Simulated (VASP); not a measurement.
Here is a VASP 6.6.1 calculation.

Contents of INCAR:

```
SYSTEM = InSe
  PREC = Accurate
  ENCUT = 520
  EDIFF = 1E-7
  ISMEAR = 0
  SIGMA = 0.02
  LREAL = .False.
  LASPH = .True.
  NELM = 80
  ALGO = Normal
  ISIF = 2
  LWAVE = .False.
  LCHARG = .False.
  GGA = PE
  NBANDS = 48
```

The input KPOINTS:

```
Automatic mesh
0
Gamma
  12 12 2
  0 0 0
```

Contents of POSCAR:

```
InSe
1.0
    4.0666352165      0.0000000000      0.0000000000
   -2.0333176082      3.5218094054      0.0000000000
    0.0000000000      0.0000000000     17.4950043661
In Se
4 4
Direct
    0.3333333333      0.6666666667      0.1695035454
    0.6666666667      0.3333333333      0.6695035454
    0.3333333333      0.6666666667      0.3304964546
    0.6666666667      0.3333333333      0.8304964546
    0.3333333333      0.6666666667      0.5963876408
    0.6666666667      0.3333333333      0.0963876408
    0.3333333333      0.6666666667      0.9036123592
    0.6666666667      0.3333333333      0.4036123592
```

Potentials or basis: VASP PAW PBE potentials, release 64 (In_d, Se).

Command:

```console
$ cat potpaw_PBE.64/In_d/POTCAR potpaw_PBE.64/Se/POTCAR > POTCAR
$ mpirun -np 1 vasp_std > vasp.out
```

(1) What does it give for the pressure?

(2) What does it give for the largest force?

(3) Estimate the band gap on the k mesh.

## Answers

(1) 0.6 GPa.

(2) 0.013 eV/Å.

(3) 0.47 eV.

Caveat: spin-orbit coupling is left out, which moves the levels of the heavy elements; this functional lacks dispersion, which binds layers or chains, so the pressure and a relaxed spacing across them are unreliable.

The PBE single point behind this (8 atoms in its input) took 23 min on one MPI rank of Intel Xeon 8481C. The host was shared, so the time is rough.
